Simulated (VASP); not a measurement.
Wanted: the native input for a VASP 6.6.1 run.

| Property | Result |
| --- | --- |
| Task | single point |
| Functional | PBE |
| Dispersion | D3(BJ) |
| Potentials or basis | VASP PAW PBE potentials, release 64 (B, N, H) |
| Cutoff | 520 eV |
| k mesh | 12 × 12 × 1 |
| Occupations | gaussian, width 0.02 eV |
| Spin | no spin polarisation |
| Dipole correction | yes |
| Further INCAR settings | ALGO = Normal; EDIFF = 1e-06; NBANDS = 13; NELMDL = -8 |

The structure of BH2N lies in POSCAR:

```
BH2N
1.0
    2.5834822208      0.0000000000      0.0000000000
   -1.2917411104      2.2373612334      0.0000000000
    0.0000000000      0.0000000000     32.0000000000
B N H
1 1 2
Direct
    0.3333333333      0.6666666667      0.5078036268
    0.6666666667      0.3333333333      0.4916725371
    0.3333333333      0.6666666667      0.5452298871
    0.6666666667      0.3333333333      0.4593564491
```

One way to write it, as run:

INCAR

```
ALGO = Normal
DIPOL = 0.5 0.5 0.501
EDIFF = 1E-6
ENCUT = 520
GGA = PE
GGA_COMPAT = False
IDIPOL = 3
ISIF = 2
ISMEAR = 0
IVDW = 12
LASPH = True
LCHARG = True
LDIPOL = True
LELF = True
LREAL = False
LVACPOTAV = True
LVHAR = True
LWAVE = False
NBANDS = 13
NELM = 120
NELMDL = -8
PREC = Accurate
SIGMA = 0.02
```

KPOINTS

```
k-points
0
Gamma
  12 12 1
```

Potentials or basis: VASP PAW PBE potentials, release 64 (B, N, H).

Run with:

```sh
$ cat potpaw_PBE.64/B/POTCAR potpaw_PBE.64/N/POTCAR potpaw_PBE.64/H/POTCAR > POTCAR
$ mpirun -np 1 vasp_std > vasp.out
```

It gave:

The largest force is 0.019 eV/Å. The band gap on the k mesh is 2.84 eV. The dispersion energy per atom is -0.068 eV.

It took 2.1 min on 1 thread of Intel Xeon 8481C, on a shared host, peak memory 0.32 GiB.
